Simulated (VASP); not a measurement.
A run of VASP 6.6.1 is set up as follows.

File INCAR:

```
PREC = Accurate ; ENCUT = 520
EDIFF = 1E-6 ; ISMEAR = -1
SIGMA = 0.1 ; LREAL = F
LASPH = T ; NELM = 60
ALGO = Normal ; ISIF = 2
LWAVE = F ; LCHARG = F
GGA = RP ; NBANDS = 10
```

File KPOINTS:

```
Automatic mesh
0
Gamma
  15 15 15
```

File POSCAR:

```
Fe
1.0
    2.3474497016      0.0000000000      0.0000000000
    0.0000000000      2.3474497016      0.0000000000
    0.0000000000      0.0000000000      2.3474497016
Fe
1
Direct
    0.0000000000      0.0000000000      0.0000000000
```

Potentials or basis: VASP PAW PBE potentials, release 64 (Fe).

Launch:

```sh
$ cat potpaw_PBE.64/Fe/POTCAR > POTCAR
$ mpirun -np 1 vasp_std > vasp.out
```

**Question.** Predict the band gap on the k mesh.

**Answer.** Zero (band 4 reaches 6.64 eV, above the bottom of band 5 at 4.33 eV).

**Question.** Estimate the pressure.

**Answer.** -12.7 GPa.

Caveat: the PAW data sets were made with another functional, which shifts forces and pressure a little; the run has no spin polarisation. Spin polarisation is off, so any magnetic state and its effect on volume and gap are missing.

Run time: the RPBE single point behind this needed 7.3 s of wall time on one MPI rank of Intel Xeon Platinum 8488C (Sapphire Rapids). The host was shared with other jobs, which can slow a run.
